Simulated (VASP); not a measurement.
# Hf2Pd2Se2Br2O3: single point with PBE

The system is Hf2Pd2Se2Br2O3.

```
Hf Pd Se Br O
1.0
     7.58666   -1.70971   -1.17576
     7.58666    1.70971   -1.17576
    -2.02446    0.00000   13.05155
Hf Pd Se Br O
2 2 2 2 3
Direct
  0.94514 0.94514 0.06144
  0.60628 0.60628 0.28309
  0.17920 0.17920 0.50964
  0.32286 0.32286 0.74307
  0.92232 0.92232 0.84566
  0.78991 0.78991 0.58800
  0.58645 0.58645 0.04520
  0.24604 0.24604 0.28651
  0.59701 0.59701 0.42127
  0.38554 0.38554 0.07302
  0.03094 0.03094 0.22169
```

```json
{
  "Program": "VASP 6.6.1",
  "Task": "single point",
  "Functional": "PBE",
  "Potentials or basis": "VASP PAW PBE potentials, release 64 (Hf_pv, Pd, Se, Br, O)",
  "Cutoff": "520 eV",
  "k mesh": "13 × 13 × 4",
  "Occupations": "fermi-dirac, width 0.05 eV",
  "Spin": "no spin polarisation",
  "Dipole correction": "no",
  "Further INCAR settings": "ALGO = Normal; EDIFF = 1e-06; NBANDS = 53"
}
```

```json
{
 "Pressure": "-0.4 GPa",
 "Largest force": "0.144 eV/Å",
 "Band gap on the k mesh": "0.70 eV (least direct gap 0.72 eV)"
}
```

Forces on the atoms (eV/Å):
```
Hf  -0.031  0.000  0.120
Hf  -0.097  0.000  0.030
Pd  -0.034  0.000 -0.014
Pd  -0.002  0.000  0.027
Se   0.006  0.000  0.021
Se   0.017  0.000 -0.018
Br  -0.054  0.000  0.028
Br  -0.055  0.000  0.005
O    0.047  0.000 -0.107
O    0.136  0.000 -0.048
O    0.068  0.000 -0.044
```

Stress tensor (GPa, compression positive):
```
-0.31  0.00 -0.05
 0.00 -0.45  0.00
-0.05  0.00 -0.32
```

Levels at points of the mesh, in eV from the valence-band top:
| k point | band 38 | band 39 | band 40 | band 41 | band 42 | band 43 | band 44 | band 45 | band 46 | band 47 |
| --- | --- | --- | --- | --- | --- | --- | --- | --- | --- | --- |
| (0.00, 0.00, 0.00) | -1.03 | -1.01 | -0.63 | -0.32 | -0.10 | 1.22 | 2.08 | 2.58 | 2.90 | 3.07 |
| (0.00, 0.00, 0.50) | -1.01 | -0.95 | -0.64 | -0.30 | -0.20 | 1.24 | 2.07 | 2.51 | 2.92 | 3.13 |

It took 55 min on 4 MPI ranks on Intel(R) Xeon(R) Platinum 8488C (Sapphire Rapids), on a shared host, peak memory 3.1 GiB a rank.

Caveat: spin-orbit coupling is left out, which moves the levels of the heavy elements. A k mesh can miss the band edges.
